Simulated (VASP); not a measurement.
A run of VASP 6.6.1:

INCAR

```
ALGO     = Normal         # electronic algorithm
EDIFF    = 1E-6           # SCF threshold, eV
ENCUT    = 600            # plane-wave cutoff, eV
GGA      = PE             # functional
GGA_COMPAT= False        
ISIF     = 2              # what is computed and relaxed
ISMEAR   = 0              # smearing method
ISPIN    = 2              # spin polarisation
LASPH    = True           # aspherical terms in the spheres
LCHARG   = False          # write CHGCAR
LDAU     = True           # DFT+U
LDAUJ    = 0 0 0        
LDAUL    = 2 -1 -1        # shell
LDAUPRINT= 1            
LDAUTYPE = 2            
LDAUU    = 4 0 0          # U, eV
LMAXMIX  = 4              # l up to which the mixer works
LORBIT   = 11             # projections on sites
LREAL    = False          # projectors in reciprocal space
LWAVE    = False          # write WAVECAR
MAGMOM   = 4.2 -4.2 0 0 0 0 0 0 0 0 # initial moments
NBANDS   = 56             # bands
NELM     = 200            # most SCF steps
PREC     = Accurate       # precision mode
SIGMA    = 0.05           # smearing width, eV
```

Contents of KPOINTS:

```
k-points
0
Gamma
  4 4 4
```

POSCAR

```
FeBiO3
1.0
    2.8188703374      1.6274755481      4.7095957517
   -2.8188703374      1.6274755481      4.7095957517
    0.0000000000     -3.2549510962      4.7095957517
Fe Bi O
2 2 6
Direct
    0.2221370065      0.2221370065      0.2221370065
    0.7221370232      0.7221370232      0.7221370232
    0.0017629450      0.0017629450      0.0017629450
    0.5017629019      0.5017629019      0.5017629019
    0.3899558761      0.5345631275      0.9356809173
    0.9356809173      0.3899558761      0.5345631275
    0.5345631275      0.9356809173      0.3899558761
    0.4356808346      0.0345632763      0.8899560921
    0.0345632763      0.8899560921      0.4356808346
    0.8899560921      0.4356808346      0.0345632763
```

Potentials or basis: VASP PAW PBE potentials, release 64 (Fe, Bi_d, O).

Run with:

```console
$ cat potpaw_PBE.64/Fe/POTCAR potpaw_PBE.64/Bi_d/POTCAR potpaw_PBE.64/O/POTCAR > POTCAR
$ mpirun -np 1 vasp_std > vasp.out
```

Hardware: 1 thread of Intel Xeon 6975P-C (shared host).

Problem. Estimate the wall time of this run.

Solution. It took 5.2 min on 1 thread of Intel Xeon 6975P-C, on a shared host, peak memory 0.5 GiB. Counts: scf iterations 17, k points 13.
